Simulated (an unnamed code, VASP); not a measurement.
**Two plane-wave programs on LiNi3Pd**

```xyz
5
Lattice="3.7481 0.0000 0.0000 0.0000 3.7481 0.0000 0.0000 0.0000 3.7481" Properties=species:S:1:pos:R:3 pbc="T T T"
Li    0.0000    0.0000    0.0000
Ni    0.0000    1.8741    1.8741
Ni    1.8741    0.0000    1.8741
Ni    1.8741    1.8741    0.0000
Pd    1.8741    1.8741    1.8741
```

Alike in both runs: task relaxation of cell and atoms; functional PBE; k mesh 4 × 4 × 4; occupations gaussian, width 0.1 eV; no spin polarisation.

|  | VASP | unnamed code |
| --- | --- | --- |
| version | VASP 6.6.1 | unnamed code |
| potentials or method | VASP PAW PBE potentials, release 64 (Li_sv, Ni, Pd), cutoff 600 eV | scalar-relativistic, plane waves, PAW |
| valence electrons in the cell | 43 | 75 |

The unnamed code gave:

- gap on the k mesh at the Fermi level, each at its own relaxed structure (eV): none
- relaxed volume (Å³/atom): 19.32
- relaxed length of the cell vector where the two differ most in proportion (Å): 4.588

Question: Which values does VASP return?

Answer: gap on the k mesh at the Fermi level, each at its own relaxed structure (eV): none; relaxed volume (Å³/atom): 19.19; relaxed length of the cell vector where the two differ most in proportion (Å): 4.578.

A gap of «none» marks a metal or a gap that the smearing closes. VASP's potentials hold 43 valence electrons a cell and the unnamed code's 75, so a difference there can come from the potentials and not from the codes.

The k mesh is coarse, so the values compare programs but aren't converged. Noted on VASP's run: the cutoff is under 1.25 times that of the potentials, so the pressure is a little rough; the volume moved by over 15 %.

Time and hardware:

|  | VASP | unnamed code |
| --- | --- | --- |
| wall time | not given | 33 s |
| run on | 1 core | 1 thread |
| processor | Intel Xeon 6975P-C (Granite Rapids) | Intel Xeon Platinum 8259CL (Skylake/Cascade Lake) |
| launch command | `mpirun -np 1 vasp_std > vasp.out` | `dft run input.yaml --threads 1 --pin off --max-ram 2560MiB --backend cpu --events-out ev --progress --plain --runs-dir out` |

Each time is that of a single run on a host shared with other jobs, which can slow it. The unnamed code's time covers its whole relaxation, of 10 steps. The unnamed code was a development build. These times show the scale of the cost.
